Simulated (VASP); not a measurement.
Write the native input for VASP 6.6.1 that does the following.

- Task: single point
- Functional: LDA
- Potentials or basis: VASP PAW LDA potentials, release 64 (Mg, Se)
- Cutoff: 600 eV
- k mesh: 8 × 8 × 8
- Occupations: gaussian, width 0.05 eV
- Spin: no spin polarisation
- Dipole correction: no
- Further INCAR settings: ALGO = Normal; EDIFF = 1e-06; NBANDS = 11

The structure of MgSe lies in POSCAR:

```
MgSe
1.0
    0.0000000000      2.7255000000      2.5892250000
    2.7255000000      0.0000000000      2.5892250000
    2.7255000000      2.7255000000      0.0000000000
Mg Se
1 1
Direct
    0.0000000000      0.0000000000      0.0000000000
    0.5000000000      0.5000000000      0.5000000000
```

This cell differs from its parent crystal: strain +0.000 along x and y, -0.050 along z.

These files were run (other wordings do the same):

INCAR

```
SYSTEM = MgSe
PREC = Accurate
ENCUT = 600
EDIFF = 1E-6
ISMEAR = 0
SIGMA = 0.05
LREAL = .FALSE.
LASPH = .TRUE.
NELM = 120
ALGO = Normal
ISIF = 2
LWAVE = .FALSE.
LCHARG = .TRUE.
GGA = CA
LELF = .TRUE.
LVHAR = .TRUE.
NBANDS = 11
GGA_COMPAT = .FALSE.
```

KPOINTS

```
Automatic mesh
0
G
  8 8 8
  0 0 0
```

Potentials or basis: VASP PAW LDA potentials, release 64 (Mg, Se).

Launch:

```console
$ cat potpaw_LDA.64/Mg/POTCAR potpaw_LDA.64/Se/POTCAR > POTCAR
$ mpirun -np 1 vasp_std > vasp.out
```

Results of the run:

The pressure is 1.4 GPa. The band gap on the k mesh is 1.50 eV (least direct gap 2.67 eV).

Caveat: the cell differs from its parent crystal (strain +0.000 along x and y, -0.050 along z).

Wall time 43 s on 1 thread of Intel Xeon 8259CL, with other jobs on the host, peak memory 0.17 GiB.
